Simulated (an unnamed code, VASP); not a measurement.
# CaS: VASP beside the unnamed code

```
CELL_PARAMETERS angstrom
0.00000 2.85848 2.85848
2.85848 0.00000 2.85848
2.85848 2.85848 0.00000
ATOMIC_POSITIONS crystal
Ca 0.00000 0.00000 0.00000
S 0.50000 0.50000 0.50000
```

Change from the starting cell: hydrostatic strain +0.4%.

Alike in both runs: task single point; functional r2SCAN; k mesh 8 × 8 × 8; no spin polarisation.

|  | VASP | unnamed code |
| --- | --- | --- |
| version | VASP 6.6.1 | unnamed code |
| potentials or method | VASP PAW PBE potentials, release 64 (Ca_sv, S) | plane waves, PAW |
| plane-wave cutoff (eV) | 550 | 500 |
| occupations | gaussian, width 0.01 eV | fixed |
| valence electrons in the cell | 16 | 16 |

```tsv
	VASP	unnamed code	unnamed code less VASP
gap on the k mesh at the Fermi level (eV)	2.83	2.83	-0.004
pressure (GPa)	-0.4	-0.7	-0.29
```

VASP's potentials were made for PBE, not for r2SCAN.
